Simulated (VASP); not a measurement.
# TiAl3Ni2 (P-3m1) in VASP: further runs

Runs on TiAl3Ni2. Level: PBE. Tasks: single point, relaxation of shape and atoms at fixed volume.

Everything below comes from runs of VASP 6.6.1. Logs are shortened: lines on timing, memory, paths and dates and some standing lists are left out, and cuts for length are marked.

## 1. The cell of the first run

Symmetry: P-3m1, No. 164, trigonal system. The conventional cell has a = 4.065 Å, b = 4.065 Å, c = 5.231 Å, α = 90.00°, β = 90.00°, γ = 120.00°. Ti (site symmetry -3m) has 8 Al at 2.62 to 2.68 Å and 6 Ni at 2.70 Å within 3.5 Å. Al (site symmetry 3m) has 5 Ni at 2.35 to 2.64 Å and 3 Ti at 2.68 Å and 3 Al at 2.69 Å within 3.1 Å. Al (site symmetry -3m) has 2 Ti at 2.62 Å and 6 Ni at 2.67 Å and 6 Al at 2.69 Å within 3.5 Å. Ni (site symmetry 3m) has 8 Al at 2.35 to 2.67 Å and 3 Ti at 2.70 Å within 3.1 Å.

## 2. Single point, PBE (12.48 Å³/atom)

Contents of INCAR:

```
ALGO     = All            # electronic algorithm
EDIFF    = 1E-6           # SCF threshold, eV
ENCUT    = 550            # plane-wave cutoff, eV
GGA      = PE             # functional
GGA_COMPAT= F            
ISEARCH  = 1            
ISIF     = 2              # what is computed and relaxed
ISMEAR   = 0              # smearing method
KPAR     = 4            
LASPH    = T              # aspherical terms in the spheres
LCHARG   = F              # write CHGCAR
LREAL    = F              # projectors in reciprocal space
LWAVE    = F              # write WAVECAR
NBANDS   = 30             # bands
NELM     = 300            # most SCF steps
PREC     = Accurate       # precision mode
SIGMA    = 0.1            # smearing width, eV
```

Contents of KPOINTS:

```
k-points
0
Gamma
  12 12 8
```

Contents of POSCAR:

```
TiAl3Ni2
1.0
    4.0650261650      0.0000000281      0.0000000000
   -2.0325131068      3.5204159119      0.0000000000
    0.0000000000      0.0000000000      5.2314618449
Ti Al Ni
1 3 2
Direct
    0.0000000000      0.0000000000      0.5000000000
    0.3333333333      0.6666666667      0.2523911067
    0.6666666667      0.3333333333      0.7476088933
    0.0000000000      0.0000000000      0.0000000000
    0.3333333333      0.6666666667      0.7570756910
    0.6666666667      0.3333333333      0.2429243090
```

Potentials or basis: VASP PAW PBE potentials, release 64 (Ti_sv, Al, Ni).

The run is started by

```sh
cat potpaw_PBE.64/Ti_sv/POTCAR potpaw_PBE.64/Al/POTCAR potpaw_PBE.64/Ni/POTCAR > POTCAR
mpirun -np 4 vasp_std > vasp.out
```

OUTCAR:

```text
EDIFF = 1E-6
   ENCUT = 550
   GGA = PE
   ISIF = 2
   ISMEAR = 0
   LASPH = T
   LREAL = F
   NELM = 300
   PREC = Accurate

 ion  position               nearest neighbor table
   1  0.000  0.000  0.500-   4 2.62   4 2.62   2 2.68   3 2.68   2 2.68   3 2.68   3 2.68   2 2.68
                             6 2.70   5 2.70   6 2.70   5 2.70   6 2.70   5 2.70
   2  0.333  0.667  0.252-   6 2.35   6 2.35   6 2.35   5 2.59   5 2.64   1 2.68   1 2.68   1 2.68
                             4 2.69   4 2.69   4 2.69
   3  0.667  0.333  0.748-   5 2.35   5 2.35   5 2.35   6 2.59   6 2.64   1 2.68   1 2.68   1 2.68
                             4 2.69   4 2.69   4 2.69
   4  0.000  0.000  0.000-   1 2.62   1 2.62   6 2.67   5 2.67   5 2.67   6 2.67   6 2.67   5 2.67
                             3 2.69   2 2.69   2 2.69   3 2.69   2 2.69   3 2.69
   5  0.333  0.667  0.757-   3 2.35   3 2.35   3 2.35   2 2.59   2 2.64   4 2.67   4 2.67   4 2.67
                             1 2.70   1 2.70   1 2.70
   6  0.667  0.333  0.243-   2 2.35   2 2.35   2 2.35   3 2.59   3 2.64   4 2.67   4 2.67   4 2.67
                             1 2.70   1 2.70   1 2.70

  LATTYP: Found a hexagonal cell.
 ALAT       =     4.0650261650
 C/A-ratio  =     1.2869441998

  Lattice vectors:

 A1 = (   4.0650261650,   0.0000000281,   0.0000000000)
 A2 = (  -2.0325131068,   3.5204159119,   0.0000000000)
 A3 = (   0.0000000000,   0.0000000000,   5.2314618449)

Analysis of symmetry for initial positions (statically):
=====================================================================
 Subroutine PRICEL returns:
 Original cell was already a primitive cell.

 Routine SETGRP: Setting up the symmetry group for a
 hexagonal supercell.

 Subroutine GETGRP returns: Found 12 space group operations
 (whereof 12 operations were pure point group operations)
 out of a pool of 24 trial point group operations.

The static configuration has the point symmetry D_3d.

Analysis of symmetry for dynamics (positions and initial velocities):
=====================================================================
 Subroutine PRICEL returns:
 Original cell was already a primitive cell.

 Routine SETGRP: Setting up the symmetry group for a
 hexagonal supercell.

 Subroutine GETGRP returns: Found 12 space group operations
 (whereof 12 operations were pure point group operations)
 out of a pool of 24 trial point group operations.

The dynamic configuration has the point symmetry D_3d.

 Subroutine INISYM returns: Found 12 space group operations
 (whereof 12 operations are pure point group operations),
 and found     1 'primitive' translations

----------------------------------------------------------------------------------------

                                     Primitive cell

  volume of cell :      74.8653

  direct lattice vectors                    reciprocal lattice vectors
     4.065026165  0.000000028  0.000000000     0.246000876  0.142028674  0.000000000
    -2.032513107  3.520415912  0.000000000    -0.000000002  0.284057345  0.000000000
     0.000000000  0.000000000  5.231461845     0.000000000  0.000000000  0.191151160

  length of vectors
     4.065026165  4.065026165  5.231461845     0.284057345  0.284057345  0.191151160

  position of ions in fractional coordinates (direct lattice)
     0.000000000  0.000000000  0.500000000
     0.333333333  0.666666667  0.252391107
     0.666666667  0.333333333  0.747608893
     0.000000000  0.000000000  0.000000000
     0.333333333  0.666666667  0.757075691
     0.666666667  0.333333333  0.242924309

  ion indices of the primitive-cell ions
   primitive index   ion index
                 1           1
                 2           2
                 3           3
                 4           4
                 5           5
                 6           6

----------------------------------------------------------------------------------------

 KPOINTS: k-points

Automatic generation of k-mesh.
 Grid dimensions read from file:
 generate k-points for:   12   12    8

 Generating k-lattice:

  Cartesian coordinates                     Fractional coordinates (reciprocal lattice)
     0.020500073  0.011835723  0.000000000     0.083333333  0.000000000  0.000000000
    -0.000000000  0.023671445  0.000000000     0.000000000  0.083333333  0.000000000
     0.000000000  0.000000000  0.023893895     0.000000000  0.000000000  0.125000000

  Length of vectors
     0.023671445  0.023671445  0.023893895

  Shift w.r.t. Gamma in fractional coordinates (k-lattice)
     0.000000000  0.000000000  0.000000000

 Subroutine IBZKPT returns following result:
 ===========================================

 Found    131 irreducible k-points:

 Following reciprocal coordinates:
            Coordinates               Weight
  0.000000  0.000000  0.000000      1.000000
  0.083333 -0.000000  0.000000      6.000000
  0.166667 -0.000000  0.000000      6.000000
  0.250000 -0.000000  0.000000      6.000000
  0.333333 -0.000000  0.000000      6.000000
  0.416667 -0.000000  0.000000      6.000000
[... 16 lines left out ...]
  0.166667 -0.000000  0.125000      6.000000
  0.000000  0.166667  0.125000      6.000000
 [... further k-points ...]
   k-points           NKPTS =    131   k-points in BZ     NKDIM =    131   number of bands    NBANDS=     30
   number of dos      NEDOS =    301   number of ions     NIONS =      6
   total plane-waves  NPLWV =  40960
   dimension x,y,z NGX =    32 NGY =   32 NGZ =   40
   dimension x,y,z NGXF=    64 NGYF=   64 NGZF=   80
   ions per type =               1   3   2
   NGX,Y,Z   is equivalent  to a cutoff of  13.09, 13.09, 12.71 a.u.
   NGXF,Y,Z  is equivalent  to a cutoff of  26.17, 26.17, 25.42 a.u.
 SYSTEM =  unknown system
   PREC   = accura    normal or accurate (medium, high low for compatibility)
   ISTART =      0    job   : 0-new  1-cont  2-samecut
   ICHARG =      2    charge: 1-file 2-atom 10-const
   ISPIN  =      1    spin polarized calculation?
   LNONCOLLINEAR =      F non collinear calculations
   LSORBIT =      F    spin-orbit coupling
   LASPH  =      T    aspherical Exc in radial PAW
   ENCUT  =  550.0 eV  40.42 Ry    6.36 a.u.   7.77  7.77 10.00*2*pi/ulx,y,z
   NELM   =    300;   NELMIN=  2; NELMDL= -5     # of ELM steps
   EDIFF  = 0.1E-05   stopping-criterion for ELM
   LREAL  =      F    real-space projection
   EDIFFG = 0.1E-04   stopping-criterion for IOM
   NSW    =      0    number of steps for IOM
   IBRION =     -1    ionic relax: 0-MD 1-quasi-New 2-CG
   NFREE  =      0    steps in history (QN), initial steepest desc. (CG)
   ISIF   =      2    stress and relaxation
   ISYM   =      2    0-nonsym 1-usesym 2-fastsym
   POTIM  = 0.5000    time-step for ionic-motion
   TEBEG  =    0.0;   TEEND  =   0.0 temperature during run
   PSTRESS=    0.0 pullay stress
   NELECT =      41.0000    total number of electrons
   NUPDOWN=      -1.0000    fix difference up-down
   EMIN   =  10.00;   EMAX   =-10.00  energy-range for DOS
   EFERMI =   0.00;   METHOD = LEGACY
   ISMEAR =     0;   SIGMA  =   0.10  broadening in eV -4-tet -1-fermi 0-gaus
   EFERMI_NEDOS =   21; number of points for ismear=-14 and -15
   IALGO  =     58    algorithm
   IMIX   =      4    mixing-type and parameters
     AMIX     =   0.40;   BMIX     =  1.00
     AMIX_MAG =   1.60;   BMIX_MAG =  1.00
  volume/ion in A,a.u.               =      12.48        84.20
  Fermi-wavevector in a.u.,A,eV,Ry     =   1.339397  2.531093 24.408639  1.793984
  Thomas-Fermi vector in A             =   2.467792
   LORBIT       =      0    0 simple, 1 ext, 2 COOP (PROOUT), +10 PAW based schemes
   GGA     = PE    functional components
   LHFCALC =     F    Hartree Fock is set to
   AEXX    =    0.0000 exact exchange contribution
   IVDW    =     0    specifies the selected vdW correction
   LEPSILON=     F    determine dielectric tensor
   LRPA    =     F    only Hartree local field effects (RPA)
 non-spin polarized calculation
 Gauss-broadening in eV      SIGMA  =   0.10
  energy-cutoff  :      550.00
  volume of cell :       74.87
 maximum number of plane-waves:      2217
   NGX = 15   NGY = 15   NGZ = 21

 number of electron      41.0000007 magnetization

 Free energy of the ion-electron system (eV)
  ---------------------------------------------------
  ext. energy  EPLUGINS =         0.00000000
  ---------------------------------------------------
  free energy    TOTEN  =       -32.74276114 eV

  energy without entropy =      -32.72700100  energy(sigma->0) =      -32.73488107

 E-fermi :  10.2179     XC(G=0): -11.9699

 val. band max:       10.2150431652   @ k =   0.3333   0.0833   0.2500
 cond. band min:      10.2237580526   @ k =  -0.0833   0.3333   0.3750
 fundamental gap:      0.0087148874
 Fermi energy:        10.2178907939

 k-point     1 :       0.0000    0.0000    0.0000
  band No.  band energies     occupation
      1     -46.4764      2.00000
      2     -22.8195      2.00000
      3     -22.8195      2.00000
      4     -22.7158      2.00000
      5      -0.5976      2.00000
      6       4.1312      2.00000
[... 22 lines left out ...]
     29      15.3918      0.00000
     30      15.4394      0.00000

 k-point     2 :       0.0833   -0.0000    0.0000
  band No.  band energies     occupation
      1     -46.4763      2.00000
      2     -22.8209      2.00000
      3     -22.8198      2.00000
      4     -22.7155      2.00000
      5      -0.5108      2.00000
      6       4.1810      2.00000
[... 22 lines left out ...]
     29      15.4361      0.00000
     30      15.7010      0.00000

 k-point     3 :       0.1667   -0.0000    0.0000
  band No.  band energies     occupation
      1     -46.4761      2.00000
      2     -22.8247      2.00000
      3     -22.8207      2.00000
      4     -22.7150      2.00000
      5      -0.2521      2.00000
      6       4.3186      2.00000
[... 22 lines left out ...]
     29      15.5464      0.00000
     30      15.9942      0.00000

 k-point     4 :       0.2500   -0.0000    0.0000
  band No.  band energies     occupation
      1     -46.4759      2.00000
      2     -22.8299      2.00000
      3     -22.8220      2.00000
      4     -22.7142      2.00000
      5       0.1730      2.00000
      6       4.4795      2.00000
[... 22 lines left out ...]
     29      15.9196      0.00000
     30      16.2122      0.00000

 k-point     5 :       0.3333   -0.0000    0.0000
  band No.  band energies     occupation
      1     -46.4756      2.00000
      2     -22.8351      2.00000
      3     -22.8232      2.00000
      4     -22.7134      2.00000
      5       0.7552      2.00000
      6       4.1611      2.00000
[... 22 lines left out ...]
     29      16.1125      0.00000
     30      16.1377      0.00000
[... 526 lines left out ...]
     29      15.5241      0.00000
     30      15.5508      0.00000

 k-point    22 :       0.0000    0.0833    0.1250
  band No.  band energies     occupation
      1     -46.4763      2.00000
      2     -22.8209      2.00000
      3     -22.8198      2.00000
      4     -22.7158      2.00000
      5      -0.4284      2.00000
      6       3.5797      2.00000
[... 22 lines left out ...]
     29      15.5970      0.00000
     30      16.0362      0.00000

 k-point    23 :       0.1667   -0.0000    0.1250
  band No.  band energies     occupation
      1     -46.4761      2.00000
      2     -22.8247      2.00000
      3     -22.8207      2.00000
      4     -22.7152      2.00000
      5      -0.1713      2.00000
      6       3.7739      2.00000
[... 22 lines left out ...]
     29      15.4604      0.00000
     30      16.0866      0.00000

 k-point    24 :       0.0000    0.1667    0.1250
  band No.  band energies     occupation
      1     -46.4761      2.00000
      2     -22.8247      2.00000
      3     -22.8207      2.00000
      4     -22.7152      2.00000
      5      -0.1711      2.00000
      6       3.7648      2.00000
[... 22 lines left out ...]
     29      15.5162      0.00000
     30      15.8948      0.00000

 [... further k-points ...]
[... 5 lines left out ...]
  --------------------------------------------------------------------------------------
  -------------------------------------------------------------------------------------
  Total        7.2400074      7.2400074      7.2254093      0.0000000      0.0000000     -0.0000000
  in kB      154.9420185    154.9420185    154.6296071      0.0000000      0.0000000     -0.0000000
  external PRESSURE =     154.8378814 kB  Pullay stress =       0.0000000 kB

 VOLUME and BASIS-vectors are now :
 -----------------------------------------------------------------------------
  energy-cutoff  :      550.00
  volume of cell :       74.87
      direct lattice vectors                 reciprocal lattice vectors
     4.065026165  0.000000028  0.000000000     0.246000876  0.142028674  0.000000000
    -2.032513107  3.520415912  0.000000000    -0.000000002  0.284057345  0.000000000
     0.000000000  0.000000000  5.231461845     0.000000000  0.000000000  0.191151160

 POSITION                                       TOTAL-FORCE (eV/Angst)
 -----------------------------------------------------------------------------------
      0.00000      0.00000      2.61573         0.000000      0.000000      0.000000
     -0.00000      2.34694      1.32037        -0.000000      0.000000      0.018778
      2.03251      1.17347      3.91109         0.000000     -0.000000     -0.018778
      0.00000      0.00000      0.00000         0.000000      0.000000      0.000000
     -0.00000      2.34694      3.96061        -0.000000      0.000000      0.011805
      2.03251      1.17347      1.27085        -0.000000     -0.000000     -0.011805
 -----------------------------------------------------------------------------------
    total drift:                               -0.000000     -0.000000      0.000000

  FREE ENERGIE OF THE ION-ELECTRON SYSTEM (eV)
  ---------------------------------------------------
  free  energy   TOTEN  =       -32.7427611367 eV

  energy  without entropy=      -32.7270023183  energy(sigma->0) =      -32.73488173
```

It took 1.7 min on 4 MPI ranks of Intel Xeon Platinum 8259CL at 2.50GHz (Skylake/Cascade Lake), shared host; peak memory 0.68 GiB.

Results:

```
Free energy            : -32.7428 eV
Pressure               : 15.5 GPa
Largest force          : 0.019 eV/Å
Band gap on the k mesh : zero (an odd number of electrons rules out a gap without spin polarisation)
```

Forces on the atoms (eV/Å):
```
Ti   0.000  0.000  0.000
Al   0.000  0.000  0.019
Al   0.000  0.000 -0.019
Al   0.000  0.000  0.000
Ni   0.000  0.000  0.012
Ni   0.000  0.000 -0.012
```

Levels at points of the mesh, in eV from the Fermi level:
| k point | band 16 | band 17 | band 18 | band 19 | band 20 | band 21 | band 22 | band 23 | band 24 | band 25 |
| --- | --- | --- | --- | --- | --- | --- | --- | --- | --- | --- |
| (0.00, 0.00, 0.00) | -1.95 | -1.36 | -0.82 | -0.82 | 0.77 | 0.77 | 0.79 | 1.91 | 1.91 | 3.78 |
| (0.50, 0.00, 0.00) | -2.01 | -1.98 | -1.60 | -1.42 | -0.94 | -0.81 | -0.28 | 0.82 | 1.28 | 1.75 |
| (0.00, 0.00, 0.50) | -2.16 | -0.50 | -0.34 | -0.34 | 0.65 | 0.65 | 2.02 | 2.02 | 2.85 | 3.30 |
| (0.50, 0.00, 0.50) | -2.17 | -1.88 | -1.67 | -1.67 | -0.39 | 0.27 | 0.98 | 1.05 | 1.43 | 1.53 |

Caveat: the cell stands under pressure. Spin polarisation is off, so any magnetic state and its effect on volume and gap are missing.

[end of part 1 of 2]
